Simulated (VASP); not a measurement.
Wanted: the native input for a VASP 6.6.1 run.

| Quantity | Value |
| --- | --- |
| Task | relaxation of cell and atoms |
| Functional | PBE |
| Potentials or basis | VASP PAW PBE potentials, release 64 (Re) |
| Cutoff | 600 eV |
| k mesh | 18 × 18 × 6 |
| Occupations | gaussian, width 0.1 eV |
| Spin | no spin polarisation |
| Target pressure | 40 GPa |
| Dipole correction | no |
| Further INCAR settings | ALGO = Normal; EDIFF = 1e-07; IBRION = 2; EDIFFG = -0.008; NSW = 70; ISIF = 3 |

The structure of Re lies in POSCAR:

```
Re
1.0
    2.6930559606      0.0000000000      0.0000000000
   -1.3465279803      2.3322548757      0.0000000000
    0.0000000000      0.0000000000      8.6822314728
Re
4
Direct
    0.0000000000      0.0000000000      0.0000000000
    0.3333333333      0.6666666667      0.2500000000
    0.0000000000      0.0000000000      0.5000000000
    0.6666666667      0.3333333333      0.7500000000
```

These files were run (other wordings do the same):

INCAR

```
PREC     = Accurate       # precision mode
ENCUT    = 600            # plane-wave cutoff, eV
EDIFF    = 1E-7           # SCF threshold, eV
ISMEAR   = 0              # smearing method
SIGMA    = 0.1            # smearing width, eV
LREAL    = F              # projectors in reciprocal space
LASPH    = T              # aspherical terms in the spheres
NELM     = 120            # most SCF steps
ALGO     = Normal         # electronic algorithm
ISIF     = 3              # what is computed and relaxed
LWAVE    = F              # write WAVECAR
LCHARG   = F              # write CHGCAR
GGA      = PE             # functional
IBRION   = 2              # ionic algorithm
NSW      = 70             # ionic steps
EDIFFG   = -0.008         # ionic threshold
PSTRESS  = 400.0        
GGA_COMPAT= F            
NELMIN   = 4
```

KPOINTS

```
Automatic mesh
0
Gamma
  18 18 6
```

Potentials or basis: VASP PAW PBE potentials, release 64 (Re).

Launch:

```console
$ cat potpaw_PBE.64/Re/POTCAR > POTCAR
$ mpirun -np 1 vasp_std > vasp.out
```

Results of the run:

```
Relaxed volume                                             : 13.67 Å³/atom
Relaxed cell                                               : a = 2.695 Å, b = 2.695 Å, c = 8.690 Å, α = 90.00°, β = 90.00°, γ = 120.00°
Space group after relaxing (to 0.1 Å)                      : P6_3/mmc (No. 194)
Energy change on relaxing (the run minimises the enthalpy) : -9.0 meV/atom
Ionic steps                                                : 3
Pressure after relaxing                                    : 40.0 GPa
```

Caveat: the cell is relaxed towards a set pressure, so the run minimises the enthalpy, not the energy; the highest band is partly filled, so the run has too few bands.

Wall time 11 min on 1 thread of Intel(R) Xeon(R) 6975P-C (Granite Rapids) (shared host), peak memory 0.29 GiB.
